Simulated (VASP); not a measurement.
# GaAs (F-43m) in VASP: single point with PBE

Aim: the single point of GaAs with PBE.

Everything below comes from runs of VASP 6.6.1. Logs are shortened: lines on timing, memory, paths and dates and some standing lists are left out, and cuts for length are marked.

## (1) The cell of the first run

Symmetry: F-43m, No. 216, cubic system. The conventional cell has a = 5.665 Å, b = 5.665 Å, c = 5.665 Å, α = 90.00°, β = 90.00°, γ = 90.00°. Within 3.2 Å of Ga (site symmetry -43m) lie 4 As at 2.45 Å. Within 3.2 Å of As (site symmetry -43m) lie 4 Ga at 2.45 Å.

## (2) Single point, PBE

The input, INCAR:

```
ALGO = Normal
EDIFF = 1E-6
ENCUT = 500
GGA = PE
GGA_COMPAT = F
ISIF = 2
ISMEAR = 0
LASPH = T
LCHARG = F
LREAL = Auto
LWAVE = F
NBANDS = 166
NELM = 120
PREC = Accurate
SIGMA = 0.01
```

The input, KPOINTS:

```
k-points
0
Gamma
  1 1 1
```

The input, POSCAR:

```
GaAs
1.0
   -5.6649742041      5.6649742041     -5.6649742041
    5.6649742041      5.6649742041      5.6649742041
    5.6649742041     -5.6649742041     -5.6649742041
Ga As
16 16
Direct
    0.0000000000      0.0000000000      0.0000000000
    0.0000000000      0.2500000000      0.7500000000
    0.0000000000      0.5000000000      0.5000000000
    0.0000000000      0.7500000000      0.2500000000
    0.2500000000      0.0000000000      0.7500000000
    0.2500000000      0.2500000000      0.5000000000
    0.2500000000      0.5000000000      0.2500000000
    0.2500000000      0.7500000000      0.0000000000
    0.5000000000      0.0000000000      0.5000000000
    0.5000000000      0.2500000000      0.2500000000
    0.5000000000      0.5000000000      0.0000000000
    0.5000000000      0.7500000000      0.7500000000
    0.7500000000      0.0000000000      0.2500000000
    0.7500000000      0.2500000000      0.0000000000
    0.7500000000      0.5000000000      0.7500000000
    0.7500000000      0.7500000000      0.5000000000
    0.0000000000      0.0000000000      0.7500000000
    0.0000000000      0.2500000000      0.5000000000
    0.0000000000      0.5000000000      0.2500000000
    0.0000000000      0.7500000000      0.0000000000
    0.2500000000      0.0000000000      0.5000000000
    0.2500000000      0.2500000000      0.2500000000
    0.2500000000      0.5000000000      0.0000000000
    0.2500000000      0.7500000000      0.7500000000
    0.5000000000      0.0000000000      0.2500000000
    0.5000000000      0.2500000000      0.0000000000
    0.5000000000      0.5000000000      0.7500000000
    0.5000000000      0.7500000000      0.5000000000
    0.7500000000      0.0000000000      0.0000000000
    0.7500000000      0.2500000000      0.7500000000
    0.7500000000      0.5000000000      0.5000000000
    0.7500000000      0.7500000000      0.2500000000
```

Potentials or basis: VASP PAW PBE potentials, release 64 (Ga_d, As).

Run with:

```
$ cat potpaw_PBE.64/Ga_d/POTCAR potpaw_PBE.64/As/POTCAR > POTCAR
$ mpirun -np 1 vasp_gam > vasp.out
```

OUTCAR:

```text
EDIFF = 1E-6
   ENCUT = 500
   GGA = PE
   ISIF = 2
   ISMEAR = 0
   LASPH = T
   LREAL = Auto
   NELM = 120
   PREC = Accurate

 ion  position               nearest neighbor table
   1  0.000  0.000  0.000-  17 2.45  20 2.45  22 2.45  29 2.45
   2  0.000  0.250  0.750-  17 2.45  18 2.45  23 2.45  30 2.45
   3  0.000  0.500  0.500-  18 2.45  19 2.45  24 2.45  31 2.45
   4  0.000  0.750  0.250-  19 2.45  20 2.45  21 2.45  32 2.45
   5  0.250  0.000  0.750-  17 2.45  21 2.45  24 2.45  26 2.45
   6  0.250  0.250  0.500-  18 2.45  21 2.45  22 2.45  27 2.45
[... 24 lines left out ...]
  31  0.750  0.500  0.500-   3 2.45  10 2.45  15 2.45  16 2.45
  32  0.750  0.750  0.250-   4 2.45  11 2.45  13 2.45  16 2.45

  LATTYP: Found a body centered cubic cell.
 ALAT       =    11.3299484082

  Lattice vectors:

 A1 = (  -5.6649742041,   5.6649742041,  -5.6649742041)
 A2 = (   5.6649742041,   5.6649742041,   5.6649742041)
 A3 = (   5.6649742041,  -5.6649742041,  -5.6649742041)

Analysis of symmetry for initial positions (statically):
=====================================================================
 Subroutine PRICEL returns following result:

  LATTYP: Found a face centered cubic cell.
 ALAT       =     5.6649742041

  Lattice vectors:

 A1 = (   2.8324871020,   0.0000000000,   2.8324871020)
 A2 = (  -0.0000000000,  -2.8324871020,   2.8324871021)
 A3 = (   2.8324871020,  -2.8324871020,   0.0000000000)

  16 primitive cells build up your supercell.

 Routine SETGRP: Setting up the symmetry group for a
 body centered cubic supercell.

 Subroutine GETGRP returns: Found 24 space group operations
 (whereof 24 operations were pure point group operations)
 out of a pool of 48 trial point group operations.

The static configuration has the point symmetry T_d .

Analysis of symmetry for dynamics (positions and initial velocities):
=====================================================================
 Subroutine PRICEL returns following result:

  LATTYP: Found a face centered cubic cell.
 ALAT       =     5.6649742041

  Lattice vectors:

 A1 = (   2.8324871020,   0.0000000000,   2.8324871020)
 A2 = (  -0.0000000000,  -2.8324871020,   2.8324871021)
 A3 = (   2.8324871020,  -2.8324871020,   0.0000000000)

  16 primitive cells build up your supercell.

 Routine SETGRP: Setting up the symmetry group for a
 body centered cubic supercell.

 Subroutine GETGRP returns: Found 24 space group operations
 (whereof 24 operations were pure point group operations)
 out of a pool of 48 trial point group operations.

The dynamic configuration has the point symmetry T_d .

 Subroutine INISYM returns: Found 24 space group operations
 (whereof 24 operations are pure point group operations),
 and found    16 'primitive' translations

----------------------------------------------------------------------------------------

                                     Primitive cell

  volume of cell :      45.4500

  direct lattice vectors                    reciprocal lattice vectors
     2.832487102  0.000000000  2.832487102     0.176523310  0.176523310  0.176523310
    -0.000000000 -2.832487102  2.832487102    -0.176523310 -0.176523310  0.176523310
     2.832487102 -2.832487102  0.000000000     0.176523310 -0.176523310 -0.176523310

  length of vectors
     4.005741675  4.005741675  4.005741675     0.305747342  0.305747342  0.305747342

  position of ions in fractional coordinates (direct lattice)
     0.000000000  0.000000000  0.000000000
     0.250000000  0.250000000  0.250000000

  ion indices of the primitive-cell ions
   primitive index   ion index
                 1           1
                 2          17

----------------------------------------------------------------------------------------

 KPOINTS: k-points

Automatic generation of k-mesh.
 Grid dimensions read from file:
 generate k-points for:    1    1    1

 Generating k-lattice:

  Cartesian coordinates                     Fractional coordinates (reciprocal lattice)
     0.000000000  0.088261655 -0.088261655     1.000000000  0.000000000  0.000000000
     0.088261655  0.088261655  0.000000000     0.000000000  1.000000000  0.000000000
     0.088261655  0.000000000 -0.088261655     0.000000000  0.000000000  1.000000000

  Length of vectors
     0.124820830  0.124820830  0.124820830

  Shift w.r.t. Gamma in fractional coordinates (k-lattice)
     0.000000000  0.000000000  0.000000000

 Subroutine IBZKPT returns following result:
 ===========================================

 Found      1 irreducible k-points:

 Following reciprocal coordinates:
            Coordinates               Weight
  0.000000  0.000000  0.000000      1.000000
   k-points           NKPTS =      1   k-points in BZ     NKDIM =      1   number of bands    NBANDS=    166
   number of dos      NEDOS =    301   number of ions     NIONS =     32
   total plane-waves  NPLWV = 373248
   dimension x,y,z NGX =    72 NGY =   72 NGZ =   72
   dimension x,y,z NGXF=   144 NGYF=  144 NGZF=  144
   ions per type =              16  16
   NGX,Y,Z   is equivalent  to a cutoff of  12.20, 12.20, 12.20 a.u.
   NGXF,Y,Z  is equivalent  to a cutoff of  24.40, 24.40, 24.40 a.u.
 SYSTEM =  unknown system
   PREC   = accura    normal or accurate (medium, high low for compatibility)
   ISTART =      0    job   : 0-new  1-cont  2-samecut
   ICHARG =      2    charge: 1-file 2-atom 10-const
   ISPIN  =      1    spin polarized calculation?
   LNONCOLLINEAR =      F non collinear calculations
   LSORBIT =      F    spin-orbit coupling
   LASPH  =      T    aspherical Exc in radial PAW
   ENCUT  =  500.0 eV  36.75 Ry    6.06 a.u.  17.89 17.89 17.89*2*pi/ulx,y,z
   NELM   =    120;   NELMIN=  2; NELMDL= -5     # of ELM steps
   EDIFF  = 0.1E-05   stopping-criterion for ELM
   LREAL  =      T    real-space projection
   EDIFFG = 0.1E-04   stopping-criterion for IOM
   NSW    =      0    number of steps for IOM
   IBRION =     -1    ionic relax: 0-MD 1-quasi-New 2-CG
   NFREE  =      0    steps in history (QN), initial steepest desc. (CG)
   ISIF   =      2    stress and relaxation
   ISYM   =      2    0-nonsym 1-usesym 2-fastsym
   POTIM  = 0.5000    time-step for ionic-motion
   TEBEG  =    0.0;   TEEND  =   0.0 temperature during run
   PSTRESS=    0.0 pullay stress
   NELECT =     288.0000    total number of electrons
   NUPDOWN=      -1.0000    fix difference up-down
   EMIN   =  10.00;   EMAX   =-10.00  energy-range for DOS
   EFERMI =   0.00;   METHOD = LEGACY
   ISMEAR =     0;   SIGMA  =   0.01  broadening in eV -4-tet -1-fermi 0-gaus
   EFERMI_NEDOS =   21; number of points for ismear=-14 and -15
   IALGO  =     38    algorithm
   IMIX   =      4    mixing-type and parameters
     AMIX     =   0.40;   BMIX     =  1.00
     AMIX_MAG =   1.60;   BMIX_MAG =  1.00
  volume/ion in A,a.u.               =      22.72       153.36
  Fermi-wavevector in a.u.,A,eV,Ry     =   1.202230  2.271886 19.665290  1.445358
  Thomas-Fermi vector in A             =   2.338018
   LORBIT       =      0    0 simple, 1 ext, 2 COOP (PROOUT), +10 PAW based schemes
   GGA     = PE    functional components
   LHFCALC =     F    Hartree Fock is set to
   AEXX    =    0.0000 exact exchange contribution
   IVDW    =     0    specifies the selected vdW correction
   LEPSILON=     F    determine dielectric tensor
   LRPA    =     F    only Hartree local field effects (RPA)
 non-spin polarized calculation
 Gauss-broadening in eV      SIGMA  =   0.01
  energy-cutoff  :      500.00
  volume of cell :      727.20
 maximum number of plane-waves:      9267
 NGX is ok and might be reduce to    70

 number of electron     287.9999975 magnetization

 Free energy of the ion-electron system (eV)
  ---------------------------------------------------
  ext. energy  EPLUGINS =         0.00000000
  ---------------------------------------------------
  free energy    TOTEN  =      -127.43853143 eV

  energy without entropy =     -127.43853143  energy(sigma->0) =     -127.43853143

 E-fermi :   4.0481     XC(G=0):  -9.5278

 val. band max:        3.9464848945   @ k =   0.0000   0.0000   0.0000
 cond. band min:       4.4024108348   @ k =   0.0000   0.0000   0.0000
 fundamental gap:      0.4559259403
 Fermi energy:         4.0480858712

 k-point     1 :       0.0000    0.0000    0.0000
  band No.  band energies     occupation
      1     -11.0417      2.00000
      2     -11.0417      2.00000
      3     -11.0417      2.00000
      4     -11.0080      2.00000
      5     -11.0080      2.00000
      6     -11.0080      2.00000
[... 148 lines left out ...]
    155       6.6273      0.00000
    156       6.6273      0.00000
 [bands above 156 left out]

------------------------ aborting loop because EDIFF is reached ----------------------------------------

  FORCE on cell =-STRESS in cart. coord.  units (eV):
  Direction    XX          YY          ZZ          XY          YZ          ZX
  --------------------------------------------------------------------------------------
  -------------------------------------------------------------------------------------
  Total       14.4866609     14.4866609     14.4866609      0.0000000      0.0000000      0.0000000
  in kB       31.9172213     31.9172213     31.9172213      0.0000000      0.0000000      0.0000000
  external PRESSURE =      31.9172213 kB  Pullay stress =       0.0000000 kB

 VOLUME and BASIS-vectors are now :
 -----------------------------------------------------------------------------
  energy-cutoff  :      500.00
  volume of cell :      727.20
      direct lattice vectors                 reciprocal lattice vectors
    -5.664974204  5.664974204 -5.664974204     0.000000000  0.088261655 -0.088261655
     5.664974204  5.664974204  5.664974204     0.088261655  0.088261655  0.000000000
     5.664974204 -5.664974204 -5.664974204     0.088261655  0.000000000 -0.088261655

 POSITION                                       TOTAL-FORCE (eV/Angst)
 -----------------------------------------------------------------------------------
      0.00000      0.00000      0.00000        -0.000000      0.000000     -0.000000
      5.66497     -2.83249     -2.83249        -0.000000      0.000000      0.000000
      5.66497      0.00000      0.00000        -0.000000      0.000000     -0.000000
      5.66497      2.83249      2.83249        -0.000000      0.000000     -0.000000
      2.83249     -2.83249     -5.66497        -0.000000      0.000000      0.000000
      2.83249      0.00000     -2.83249        -0.000000      0.000000      0.000000
[... 24 lines left out ...]
      1.41624      4.24873     -4.24873        -0.000000      0.000000      0.000000
      1.41624      7.08122     -1.41624         0.000000     -0.000000      0.000000
 -----------------------------------------------------------------------------------
    total drift:                                0.000039      0.000034     -0.000039

  FREE ENERGIE OF THE ION-ELECTRON SYSTEM (eV)
  ---------------------------------------------------
  free  energy   TOTEN  =      -127.4385314265 eV

  energy  without entropy=     -127.4385314265  energy(sigma->0) =     -127.43853143
```

It took 3.9 min on 1 thread of Intel Xeon 8481C, shared host; peak memory 0.71 GiB.

Results:

| Item | Value |
| --- | --- |
| Free energy | -127.4385 eV |
| Pressure | 3.2 GPa |

Caveat: the k points lie up to 0.78 Å⁻¹ apart.
